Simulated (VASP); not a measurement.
A run of VASP 6.6.1 is set up as follows.

INCAR

```
SYSTEM = TlRe3
PREC = Accurate ; ENCUT = 600
EDIFF = 1E-7 ; ISMEAR = 0
SIGMA = 0.1 ; LREAL = .FALSE.
LASPH = .TRUE. ; NELM = 120
ALGO = Normal ; ISIF = 3
LWAVE = .FALSE. ; LCHARG = .FALSE.
GGA = PE ; IBRION = 2
NSW = 90 ; EDIFFG = -0.04
GGA_COMPAT = .FALSE. ; NELMIN = 4
```

File KPOINTS:

```
regular mesh
0
G
  4 4 4
  0 0 0
```

Contents of POSCAR:

```
TlRe3
1.0
    4.1316190794      0.0000000000      0.0000000000
    0.0000000000      4.1316190794      0.0000000000
    0.0000000000      0.0000000000      4.1316190794
Tl Re
1 3
Direct
    0.0000000000      0.0000000000      0.0000000000
    0.0000000000      0.5000000000      0.5000000000
    0.5000000000      0.0000000000      0.5000000000
    0.5000000000      0.5000000000      0.0000000000
```

Potentials or basis: VASP PAW PBE potentials, release 64 (Tl_d, Re).

Command:

```console
$ cat potpaw_PBE.64/Tl_d/POTCAR potpaw_PBE.64/Re/POTCAR > POTCAR
$ mpirun -np 1 vasp_std > vasp.out
```

**Question.** Predict the relaxed cell.

**Answer.** a = 4.042 Å, b = 4.042 Å, c = 4.042 Å, α = 90.00°, β = 90.00°, γ = 90.00°.

**Question.** Predict the band gap on the k mesh.

**Answer.** Zero (bands 17 and 18 overlap by 1.39 eV).

**Question.** Estimate the space group after relaxing (to 0.1 Å).

**Answer.** Pm-3m (No. 221).

Final structure:
```
Tl Re
1.0
     4.04151    0.00000    0.00000
     0.00000    4.04151    0.00000
     0.00000    0.00000    4.04151
Tl Re
1 3
Direct
  0.00000 0.00000 0.00000
  0.00000 0.50000 0.50000
  0.50000 0.00000 0.50000
  0.50000 0.50000 0.00000
```

Caveat: the k points lie up to 0.39 Å⁻¹ apart in the final cell, too coarse for converged energies and pressures of a metal; spin-orbit coupling is left out, which moves the levels of the heavy elements.

Cost: the PBE cell relaxation behind this (4 atoms in its input) took 3.3 min on one MPI rank of Intel Xeon 8481C. The host was shared with other jobs.
